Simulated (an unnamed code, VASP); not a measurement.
NaCaI2: VASP beside the unnamed code

The input INCAR:

```
SYSTEM = NaCaI2
  ALGO = Normal
  EDIFF = 1E-7
  EDIFFG = -0.04
  ENCUT = 600
  GGA = PE
  IBRION = 2
  ISIF = 3
  ISMEAR = 0
  LASPH = .TRUE.
  LCHARG = .FALSE.
  LREAL = .FALSE.
  LWAVE = .FALSE.
  NELM = 100
  NSW = 90
  PREC = Accurate
  SIGMA = 0.1
```

KPOINTS

```
k-points
0
G
  6 6 4
  0 0 0
```

The input POSCAR:

```
NaCaI2
1.0
    3.5706069400      0.0000000000      0.0000000000
    0.0000000000      3.5706069400      0.0000000000
    0.0000000000      0.0000000000      5.9371586200
Na Ca I
1 1 2
Direct
    0.0000000000      0.0000000000      0.5000000000
    0.0000000000      0.0000000000      0.0000000000
    0.5000000000      0.5000000000      0.7108082100
    0.5000000000      0.5000000000      0.2891917900
```

Input for the unnamed code:

```yaml
crystal:
  lattice:
    - [3.57060694, 0.0, 0.0]
    - [0.0, 3.57060694, 0.0]
    - [0.0, 0.0, 5.93715862]
  atoms:
    - { symbol: Na, position: [0.0, 0.0, 0.5] }
    - { symbol: Ca, position: [0.0, 0.0, 0.0] }
    - { symbol: I, position: [0.5, 0.5, 0.71080821] }
    - { symbol: I, position: [0.5, 0.5, 0.28919179] }
basis:
  ecutwfc: 420
kpoints:
  mp_grid: { grid: [6, 6, 4] }
hamiltonian:
  xc: pbe
scf:
  occupations: { method: gaussian, width: 0.1 }
  lower_state_search: "off"
output:
  forces: true
  stress: true
  eigenvalues: true
relax:
  adjacent_minimum: "off"
  f_tol: 0.04
  max_steps: 70
  cell: { stress_tol: 0.4 }
```

Alike in both runs: task relaxation of cell and atoms; functional PBE; k mesh 6 × 6 × 4; occupations gaussian, width 0.1 eV; no spin polarisation.

|  | VASP | unnamed code |
| --- | --- | --- |
| version | VASP 6.6.1 | unnamed code |
| potentials or method | VASP PAW PBE potentials, release 64 (Na_pv, Ca_sv, I), cutoff 600 eV | scalar-relativistic, plane waves, PAW |
| valence electrons in the cell | 31 | 53 |

VASP gave:

| Item | Value |
| --- | --- |
| gap on the k mesh at the Fermi level, each at its own relaxed structure (eV) | none |
| relaxed volume (Å³/atom) | 32.12 |
| relaxed cell length with the largest relative difference (Å) | 8.026 |

What did the unnamed code give for the same quantities?

gap on the k mesh at the Fermi level, each at its own relaxed structure (eV): none; relaxed volume (Å³/atom): 32.64; relaxed cell length with the largest relative difference (Å): 8.092.

A gap of «none» marks a metal or a gap that the smearing closes. VASP's potentials hold 31 valence electrons a cell and the unnamed code's 53, so a difference there can come from the potentials and not from the codes.

Spin-orbit coupling is off throughout. Noted on VASP's run: the volume moved by over 15 %.

How long it took:

- unnamed code: 76 s of wall time on 1 thread of an Arm Neoverse V1, started by `dft run input.yaml --threads 1 --pin off --max-ram 2048MiB --backend cpu --events-out ev --progress --plain --runs-dir out`.

Each time is that of a single run on a host shared with other jobs, which can slow it. The unnamed code's time covers its whole relaxation, of 13 steps. The unnamed code was a development build. These times show the scale of the cost.
